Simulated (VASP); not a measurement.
KNaBi2O6:

```xyz
10
Lattice="4.2551 0.0000 0.0000 0.0000 4.2551 0.0000 0.0000 0.0000 8.5291" Properties=species:S:1:pos:R:3 pbc="T T T"
K     2.1276    2.1276    4.2645
Na    2.1276    2.1276    0.0000
Bi    0.0000    0.0000    6.4028
Bi    0.0000    0.0000    2.1263
O     2.1276    0.0000    6.4050
O     2.1276    0.0000    2.1240
O     0.0000    0.0000    4.2645
O     0.0000    0.0000    0.0000
O     0.0000    2.1276    6.4050
O     0.0000    2.1276    2.1240
```

- Program: VASP 6.6.1
- Task: relaxation of cell and atoms
- Functional: PBE
- Potentials or basis: VASP PAW PBE potentials, release 64 (K_sv, Na_pv, Bi_d, O)
- Cutoff: 600 eV
- k mesh: 10 × 10 × 6
- Occupations: gaussian, width 0.1 eV
- Spin: no spin polarisation

At the start: pressure -0.7 GPa; volume 15.44 Å³/atom.

**Question.** How do energy, volume and symmetry change on relaxing?

**Answer.** Over 12 steps the energy falls by 3.3 meV/atom and the volume is 15.31 Å³/atom (-0.9 %); space group P4/mmm (No. 123, to 0.1 Å) before and after.

The path:
```tsv
step	energy change (eV)	largest force (eV/Å)	pressure (GPa)	volume (Å³)
1	0.0000	0.1402	-0.66	154.43
2	-0.0064	0.1358	0.14	153.02
3	-0.0068	0.1343	0.39	152.57
4	-0.0124	0.1194	0.33	152.66
5	-0.0245	0.0723	0.13	152.93
6	-0.0265	0.1247	-0.19	153.46
7	-0.0295	0.0830	-0.06	153.22
8	-0.0326	0.0497	-0.02	153.14
9	-0.0329	0.0180	-0.03	153.16
10	-0.0329	0.0247	-0.03	153.16
11	-0.0329	0.0181	0.02	153.05
12	-0.0329	0.0055	0.00	153.10
```

Final structure:
```
K Na Bi O
1.0
     4.24574    0.00000    0.00000
     0.00000    4.24574    0.00000
     0.00000    0.00000    8.49337
K Na Bi O
1 1 2 6
Cartesian
  2.1229 2.1229 4.2467
  2.1229 2.1229 0.0000
  4.2457 0.0000 6.3858
  0.0000 0.0000 2.1075
  2.1229 0.0000 6.4783
  2.1229 0.0000 2.0150
  0.0000 0.0000 4.2467
  0.0000 0.0000 0.0000
  0.0000 2.1229 6.4783
  0.0000 2.1229 2.0150
```

The PBE cell relaxation behind this (10 atoms in its input) took 49 min of wall time on 4 MPI ranks of virtual AMD Turin. The command was `mpirun -np 4 vasp_std > vasp.out`. The host was shared with other jobs.
